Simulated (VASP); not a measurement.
# Os: single point with RPBE

Crystal: Os.

```
Os
1.0
     2.73410    0.00000    0.00000
    -1.36705    2.36780    0.00000
     0.00000    0.00000    4.31970
Os
2
Direct
  0.66667 0.33333 0.75000
  0.33333 0.66667 0.25000
```

```yaml
Program: VASP 6.6.1
Task: single point
Functional: RPBE
Potentials_or_basis: VASP PAW PBE potentials, release 64 (Os)
Cutoff: 600 eV
k_mesh: 11 × 11 × 6
Occupations: gaussian, width 0.1 eV
Spin: no spin polarisation
Dipole_correction: no
Further_INCAR_settings: ALGO = Normal; EDIFF = 1e-06; NBANDS = 15
```

```
Pressure               : 12.9 GPa
Band gap on the k mesh : zero (bands 8 and 9 overlap by 3.89 eV)
```

Stress tensor (GPa, compression positive):
```
12.72  0.00  0.00
 0.00 12.72  0.00
 0.00  0.00 13.13
```

Levels at points of the mesh, in eV from the Fermi level:
```
           k point  band 6  band 7  band 8  band 9  band 10  band 11
(0.00, 0.00, 0.00)   -2.16   -2.16   -1.51   -1.51     0.07     1.73
(0.00, 0.00, 0.50)   -3.20   -3.20   -3.20    0.94     0.94     0.94
```

Run time: 26 s on 1 thread of Intel(R) Xeon(R) Platinum 8259CL CPU @ 2.50GHz (Skylake/Cascade Lake) (shared host), peak memory 0.17 GiB.

Caveat: the cell stands under pressure; the PAW data sets were made with another functional, which shifts forces and pressure a little; spin-orbit coupling is left out, which moves the levels of the heavy elements.
